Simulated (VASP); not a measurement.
# Sc2Al (P6_3/mmc) in VASP: further runs

The runs below take Sc2Al through single point, with r2SCAN.

All numbers are computed with VASP 6.6.1; they aren't measurements. Logs are shortened: lines on timing, memory, paths and dates and some standing lists are left out, and cuts for length are marked.

## Step 1: The cell of the first run

The structure is hexagonal, space group P6_3/mmc (No. 194). The conventional cell has a = 4.893 Å, b = 4.893 Å, c = 6.161 Å, α = 90.00°, β = 90.00°, γ = 120.00°. Within 4.1 Å of Sc (site symmetry -3m) lie 8 Sc at 3.08 to 3.22 Å and 6 Al at 3.22 Å. Sc (site symmetry -6m2) has 5 Al at 2.82 to 3.08 Å and 6 Sc at 3.22 Å within 3.7 Å. Within 3.7 Å of Al (site symmetry -6m2) lie 11 Sc at 2.82 to 3.22 Å.

## Step 2: Single point, r2SCAN

POSCAR

```
Sc2Al
1.0
    4.8926114005      0.0000000000      0.0000000000
   -2.4463057002      4.2371257637      0.0000000000
    0.0000000000      0.0000000000      6.1614205700
Sc Al
4 2
Direct
    0.0000000000      0.0000000000      0.0000000000
    0.0000000000      0.0000000000      0.5000000000
    0.3333333333      0.6666666667      0.7500000000
    0.6666666667      0.3333333333      0.2500000000
    0.3333333333      0.6666666667      0.2500000000
    0.6666666667      0.3333333333      0.7500000000
```

INCAR.step1

```
SYSTEM = Sc2Al
ALGO = Normal
EDIFF = 1E-4
ENCUT = 520
GGA = PE
ISMEAR = 1
LASPH = .True.
LCHARG = .False.
LREAL = .False.
LWAVE = .True.
NBANDS = 34
NELM = 80
PREC = Accurate
SIGMA = 0.01
```

INCAR.step2

```
SYSTEM = Sc2Al
ALGO = Normal
EDIFF = 1E-7
ENCUT = 520
ISIF = 2
ISMEAR = 1
ISTART = 1
LASPH = .True.
LCHARG = .False.
LMIXTAU = .True.
LREAL = .False.
LWAVE = .False.
METAGGA = R2SCAN
NBANDS = 34
NELM = 80
PREC = Accurate
SIGMA = 0.01
```

KPOINTS

```
k-points
0
Gamma
  12 12 6
  0 0 0
```

Potentials or basis: VASP PAW PBE potentials, release 64 (Sc_sv, Al).

On the command line:

```sh
$ cat potpaw_PBE.64/Sc_sv/POTCAR potpaw_PBE.64/Al/POTCAR > POTCAR
$ cp INCAR.step1 INCAR
$ mpirun -np 1 vasp_std > vasp.out
$ cp INCAR.step2 INCAR
$ mpirun -np 1 vasp_std > vasp.out
```

OUTCAR:

```text
SYSTEM = Sc2Al
   EDIFF = 1E-7
   ENCUT = 520
   ISIF = 2
   ISMEAR = 1
   ISTART = 1
   LASPH = .True.
   LREAL = .False.
   METAGGA = R2SCAN
   NELM = 80
   PREC = Accurate

 ion  position               nearest neighbor table
   1  0.000  0.000  0.000-   2 3.08   2 3.08   4 3.22   5 3.22   6 3.22   3 3.22   3 3.22   5 3.22
                             4 3.22   6 3.22   4 3.22   6 3.22   3 3.22   5 3.22
   2  0.000  0.000  0.500-   1 3.08   1 3.08   4 3.22   5 3.22   6 3.22   3 3.22   3 3.22   5 3.22
                             4 3.22   6 3.22   4 3.22   6 3.22   3 3.22   5 3.22
   3  0.333  0.667  0.750-   6 2.82   6 2.82   6 2.82   5 3.08   5 3.08   1 3.22   2 3.22   2 3.22
                             1 3.22   2 3.22   1 3.22
   4  0.667  0.333  0.250-   5 2.82   5 2.82   5 2.82   6 3.08   6 3.08   1 3.22   2 3.22   1 3.22
                             2 3.22   1 3.22   2 3.22
   5  0.333  0.667  0.250-   4 2.82   4 2.82   4 2.82   3 3.08   3 3.08   1 3.22   2 3.22   2 3.22
                             1 3.22   2 3.22   1 3.22
   6  0.667  0.333  0.750-   3 2.82   3 2.82   3 2.82   4 3.08   4 3.08   1 3.22   2 3.22   1 3.22
                             2 3.22   1 3.22   2 3.22

  LATTYP: Found a hexagonal cell.
 ALAT       =     4.8926114005
 C/A-ratio  =     1.2593316872

  Lattice vectors:

 A1 = (   4.8926114005,   0.0000000000,   0.0000000000)
 A2 = (  -2.4463057002,   4.2371257637,   0.0000000000)
 A3 = (   0.0000000000,   0.0000000000,   6.1614205700)

Analysis of symmetry for initial positions (statically):
=====================================================================
 Subroutine PRICEL returns:
 Original cell was already a primitive cell.

 Routine SETGRP: Setting up the symmetry group for a
 hexagonal supercell.

 Subroutine GETGRP returns: Found 24 space group operations
 (whereof 12 operations were pure point group operations)
 out of a pool of 24 trial point group operations.

The static configuration has the point symmetry D_3d.
 The point group associated with its full space group is D_6h.

Analysis of symmetry for dynamics (positions and initial velocities):
=====================================================================
 Subroutine PRICEL returns:
 Original cell was already a primitive cell.

 Routine SETGRP: Setting up the symmetry group for a
 hexagonal supercell.

 Subroutine GETGRP returns: Found 24 space group operations
[... 106 lines left out ...]
   ISPIN  =      1    spin polarized calculation?
   LNONCOLLINEAR =      F non collinear calculations
   LSORBIT =      F    spin-orbit coupling
   LASPH  =      T    aspherical Exc in radial PAW
   ENCUT  =  520.0 eV  38.22 Ry    6.18 a.u.   9.10  9.10 11.46*2*pi/ulx,y,z
   NELM   =     80;   NELMIN=  2; NELMDL=  0     # of ELM steps
   EDIFF  = 0.1E-06   stopping-criterion for ELM
   LREAL  =      F    real-space projection
   EDIFFG = 0.1E-05   stopping-criterion for IOM
   NSW    =      0    number of steps for IOM
   IBRION =     -1    ionic relax: 0-MD 1-quasi-New 2-CG
   NFREE  =      0    steps in history (QN), initial steepest desc. (CG)
   ISIF   =      2    stress and relaxation
   ISYM   =      2    0-nonsym 1-usesym 2-fastsym
   POTIM  = 0.5000    time-step for ionic-motion
   TEBEG  =    0.0;   TEEND  =   0.0 temperature during run
   PSTRESS=    0.0 pullay stress
   NELECT =      50.0000    total number of electrons
   NUPDOWN=      -1.0000    fix difference up-down
   EMIN   =  10.00;   EMAX   =-10.00  energy-range for DOS
   EFERMI =   0.00;   METHOD = LEGACY
   ISMEAR =     1;   SIGMA  =   0.01  broadening in eV -4-tet -1-fermi 0-gaus
   EFERMI_NEDOS =   21; number of points for ismear=-14 and -15
   IALGO  =     38    algorithm
   IMIX   =      4    mixing-type and parameters
     AMIX     =   0.40;   BMIX     =  1.00
     AMIX_MAG =   1.60;   BMIX_MAG =  1.00
  volume/ion in A,a.u.               =      21.29       143.66
  Fermi-wavevector in a.u.,A,eV,Ry     =   1.197569  2.263077 19.513086  1.434171
  Thomas-Fermi vector in A             =   2.333480
   LORBIT       =      0    0 simple, 1 ext, 2 COOP (PROOUT), +10 PAW based schemes
   METAGGA = R2SCAN    functional components
   LHFCALC =     F    Hartree Fock is set to
   AEXX    =    0.0000 exact exchange contribution
   IVDW    =     0    specifies the selected vdW correction
   LEPSILON=     F    determine dielectric tensor
   LRPA    =     F    only Hartree local field effects (RPA)
 non-spin polarized calculation
 Methfessel and Paxton  Order N= 1 SIGMA  =   0.01
  energy-cutoff  :      520.00
  volume of cell :      127.73
 maximum number of plane-waves:      3455
   NGX = 19   NGY = 19   NGZ = 23

 number of electron      50.0000002 magnetization

 Free energy of the ion-electron system (eV)
  ---------------------------------------------------
  ext. energy  EPLUGINS =         0.00000000
  ---------------------------------------------------
  free energy    TOTEN  =       -61.24774039 eV

  energy without entropy =      -61.24768282  energy(sigma->0) =      -61.24772120

 E-fermi :   4.9522     XC(G=0): -10.7830

 val. band max:        4.9481220835   @ k =   0.1667  -0.0000   0.0000
 cond. band min:       4.9522366034   @ k =   0.3333   0.2500   0.1667
 fundamental gap:      0.0041145199
 Fermi energy:         4.9521720544

 k-point     1 :       0.0000    0.0000    0.0000
  band No.  band energies     occupation
      1     -46.7522      2.00000
      2     -46.7034      2.00000
      3     -46.6826      2.00000
      4     -46.6769      2.00000
      5     -24.5391      2.00000
      6     -24.5179      2.00000
[... 877 lines left out ...]
     33       7.0594      0.00000
     34       7.4780      0.00000

 [... further k-points ...]
[... 5 lines left out ...]
  --------------------------------------------------------------------------------------
  -------------------------------------------------------------------------------------
  Total        0.0561207      0.0561207      0.0518038      0.0000000      0.0000000      0.0000000
  in kB        0.7039482      0.7039482      0.6497992      0.0000000      0.0000000      0.0000000
  external PRESSURE =       0.6858985 kB  Pullay stress =       0.0000000 kB

 VOLUME and BASIS-vectors are now :
 -----------------------------------------------------------------------------
  energy-cutoff  :      520.00
  volume of cell :      127.73
      direct lattice vectors                 reciprocal lattice vectors
     4.892611400  0.000000000  0.000000000     0.204389827  0.118004522  0.000000000
    -2.446305700  4.237125764  0.000000000     0.000000000  0.236009044  0.000000000
     0.000000000  0.000000000  6.161420570     0.000000000  0.000000000  0.162300234

 POSITION                                       TOTAL-FORCE (eV/Angst)
 -----------------------------------------------------------------------------------
      0.00000      0.00000      0.00000         0.000000     -0.000000      0.000000
      0.00000      0.00000      3.08071         0.000000     -0.000000      0.000000
     -0.00000      2.82475      4.62107        -0.000000     -0.000000      0.000000
      2.44631      1.41238      1.54036        -0.000000      0.000000      0.000000
     -0.00000      2.82475      1.54036         0.000000     -0.000000      0.000000
      2.44631      1.41238      4.62107        -0.000000     -0.000000      0.000000
 -----------------------------------------------------------------------------------
    total drift:                               -0.000000      0.000000     -0.000000

  FREE ENERGIE OF THE ION-ELECTRON SYSTEM (eV)
  ---------------------------------------------------
  free  energy   TOTEN  =       -61.2477403894 eV

  energy  without entropy=      -61.2476828199  energy(sigma->0) =      -61.24772120
```

OSZICAR.step1:

```text
N       E                     dE             d eps       ncg     rms          rms(c)
DAV:   1     0.839704681557E+03    0.83970E+03   -0.21363E+04  5224   0.148E+03
DAV:   2     0.346456975893E+02   -0.80506E+03   -0.79146E+03  7480   0.665E+02
DAV:   3    -0.360100263309E+02   -0.70656E+02   -0.67835E+02  8756   0.242E+02
DAV:   4    -0.391724842506E+02   -0.31625E+01   -0.30631E+01  8488   0.475E+01
DAV:   5    -0.392628581706E+02   -0.90374E-01   -0.89334E-01  8504   0.951E+00    0.128E+01
DAV:   6    -0.348348585132E+02    0.44280E+01   -0.16521E+01  7404   0.291E+01    0.367E+00
DAV:   7    -0.346542065202E+02    0.18065E+00   -0.14730E+00  8424   0.961E+00    0.176E+00
DAV:   8    -0.346134976149E+02    0.40709E-01   -0.31114E-01  7880   0.508E+00    0.110E+00
DAV:   9    -0.345876309250E+02    0.25867E-01   -0.70027E-02  8592   0.216E+00    0.331E-01
DAV:  10    -0.345862875925E+02    0.13433E-02   -0.15913E-02  7494   0.104E+00    0.166E-01
DAV:  11    -0.345861085921E+02    0.17900E-03   -0.18208E-03  8008   0.403E-01    0.448E-02
DAV:  12    -0.345861066098E+02    0.19823E-05   -0.64671E-05  4782   0.118E-01
   1 F= -.34586107E+02 E0= -.34586078E+02  d E =-.843650E-04
```

Wall time 37 min (1 thread of Oxide Virtual Turin-like, shared host); peak memory 0.39 GiB.

Results:

```yaml
Free_energy: -61.2477 eV
Pressure: 0.1 GPa
Band_gap_on_the_k_mesh: zero (bands 25 and 26 overlap by 0.73 eV)
```

Levels at points of the mesh, in eV from the Fermi level:
```
           k point  band 23  band 24  band 25  band 26  band 27  band 28
(0.00, 0.00, 0.00)    -0.80    -0.69    -0.38    -0.38    -0.08    -0.08
(0.50, 0.00, 0.00)    -1.19    -1.13    -0.80     0.20     0.43     0.96
(0.00, 0.00, 0.50)    -1.21    -1.21     0.10     0.10     0.10     0.10
(0.50, 0.00, 0.50)    -1.09    -1.09     0.19     0.19     0.56     0.56
```

Caveat: the PAW data sets were made with another functional, which shifts forces and pressure a little.

[end of part 1 of 2]
